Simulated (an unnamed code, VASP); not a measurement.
MgS: VASP beside the unnamed code

```xyz
2
Lattice="0.0000 2.5908 2.5518 2.5908 0.0000 2.5518 2.5908 2.5908 0.0000" Properties=species:S:1:pos:R:3 pbc="T T T"
Mg    0.0000    0.0000    0.0000
S     2.5908    2.5908    2.5518
```

Change from the starting cell: strained cell.

Alike in both runs: functional LDA; k mesh 6 × 6 × 6; occupations gaussian, width 0.02 eV; no spin polarisation.

The unnamed code relaxed the structure, and its values are those at the end. VASP's run is a single point on that final structure, the one shown.

```csv
,VASP,unnamed code
version,VASP 6.6.1,unnamed code
potentials or method,"VASP PAW LDA potentials, release 64 (Mg, S), cutoff 600 eV","scalar-relativistic, plane waves, PAW"
valence electrons in the cell,8,16
```

The unnamed code gave:

```
gap on the k mesh at the Fermi level (eV) : 2.54
least direct gap on the mesh (eV)         : 3.68
pressure (GPa)                            : -1.1
```

Task: Estimate VASP's values.

Result: gap on the k mesh at the Fermi level (eV): 2.54; least direct gap on the mesh (eV): 3.69; pressure (GPa): -1.7.

LDA's correlation is that of Perdew and Zunger in VASP and of Perdew and Wang (1992) in the unnamed code. VASP's potentials hold 8 valence electrons a cell and the unnamed code's 16, so a difference there can come from the potentials and not from the codes. The unnamed code's warnings: stress scf threshold loose.

Time and hardware:

|  | VASP | unnamed code |
| --- | --- | --- |
| wall time | not given | 0.64 s |
| run on | 1 core | 4 threads |
| processor | Intel Xeon 6975P-C | Intel Xeon Platinum 8259CL (Skylake/Cascade Lake) |
| launch command | `mpirun -np 1 vasp_std > vasp.out` | `dft run input.yaml --threads 4 --pin off --max-ram 10240MiB --backend cpu --events-out ev --progress --plain --runs-dir out` |

Each run was timed once on a shared host, so it is rough. The unnamed code's time covers its whole relaxation. The unnamed code was a development build. These times show the scale of the cost.
